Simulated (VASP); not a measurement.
Wanted: the native input for a VASP 6.6.1 run.

| Item | Value |
| --- | --- |
| Task | single point |
| Functional | PBE |
| Potentials or basis | VASP PAW PBE potentials, release 64 (Ge_d, N) |
| Cutoff | 520 eV |
| k mesh | 24 × 24 × 1 |
| Occupations | gaussian, width 0.1 eV |
| Spin | no spin polarisation |
| Dipole correction | yes |
| Further INCAR settings | ALGO = Normal; EDIFF = 1e-06; NBANDS = 16; NELMDL = -8 |

The structure of GeN lies in POSCAR:

```
GeN
1.0
    3.1192130364     -0.0000002985      0.0000000000
   -1.5596062597      2.7013178786      0.0000000000
    0.0000000000      0.0000000000     24.9348364000
Ge N
1 1
Direct
    0.0000000000      0.0000000000      0.3142254189
    0.6666666667      0.3333333333      0.2873425946
```

The cell was generated, and may not be a known phase.

The input as run:

INCAR

```
SYSTEM = GeN
ALGO     = Normal         ! electronic algorithm
DIPOL    = 0.5 0.5 0.301
EDIFF    = 1E-6           ! SCF threshold, eV
ENCUT    = 520            ! plane-wave cutoff, eV
GGA      = PE             ! functional
GGA_COMPAT= .FALSE.      
IDIPOL   = 3            
ISIF     = 2              ! what is computed and relaxed
ISMEAR   = 0              ! smearing method
LASPH    = .TRUE.         ! aspherical terms in the spheres
LCHARG   = .TRUE.         ! write CHGCAR
LDIPOL   = .TRUE.       
LELF     = .TRUE.         ! ELF
LREAL    = .FALSE.        ! projectors in reciprocal space
LVACPOTAV= .TRUE.       
LVHAR    = .TRUE.       
LWAVE    = .FALSE.        ! write WAVECAR
NBANDS   = 16             ! bands
NELM     = 120            ! most SCF steps
NELMDL   = -8           
PREC     = Accurate       ! precision mode
SIGMA    = 0.1            ! smearing width, eV
```

KPOINTS

```
k-points
0
G
  24 24 1
  0 0 0
```

Potentials or basis: VASP PAW PBE potentials, release 64 (Ge_d, N).

Launch:

```console
$ cat potpaw_PBE.64/Ge_d/POTCAR potpaw_PBE.64/N/POTCAR > POTCAR
$ mpirun -np 1 vasp_std > vasp.out
```

Results of the run:

- Largest force: 0.042 eV/Å
- Band gap on the k mesh: zero (an odd number of electrons rules out a gap without spin polarisation)

Caveat: an odd number of electrons without spin polarisation forces a metal; a magnetic or distorted state may lie lower.

Run time: 6.1 min on 1 thread of Intel Xeon 8481C, on a shared host, peak memory 0.43 GiB.
